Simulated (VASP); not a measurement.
Na: single point with LDA

Na:

```
Na
1.0
     0.00000    3.51338    3.51338
     3.51338    0.00000    3.51338
     3.51338    3.51338    0.00000
Na
2
Cartesian
  -0.8783 -0.8783 -0.8783
  0.8783 0.8783 0.8783
```

This isn't the form of Na at room conditions, which is bcc.

```
Program                : VASP 6.6.1
Task                   : single point
Functional             : LDA
Potentials or basis    : VASP PAW LDA potentials, release 64 (Na_pv)
Cutoff                 : 520 eV
k mesh                 : 10 × 10 × 10
Occupations            : fermi-dirac, width 0.08 eV
Spin                   : no spin polarisation
Dipole correction      : no
Further INCAR settings : ALGO = Normal; EDIFF = 1e-07; NBANDS = 14
```

```
Pressure               : 0.5 GPa
Band gap on the k mesh : zero (bands 7 and 8 overlap by 0.91 eV)
```

Levels at points of the mesh, in eV from the Fermi level:
```csv
k point,band 5,band 6,band 7,band 8,band 9,band 10
"(0.00, 0.00, 0.00)",-25.37,-25.37,-2.98,5.24,5.24,5.24
"(0.50, 0.00, 0.00)",-25.37,-25.37,-0.89,-0.44,4.46,4.46
"(0.50, 0.50, 0.00)",-25.36,-25.36,0.06,0.06,2.73,2.73
```

It took 38 s on 1 thread of Intel(R) Xeon(R) Platinum 8275CL CPU @ 3.00GHz (Skylake/Cascade Lake), with other jobs on the host, peak memory 0.2 GiB.
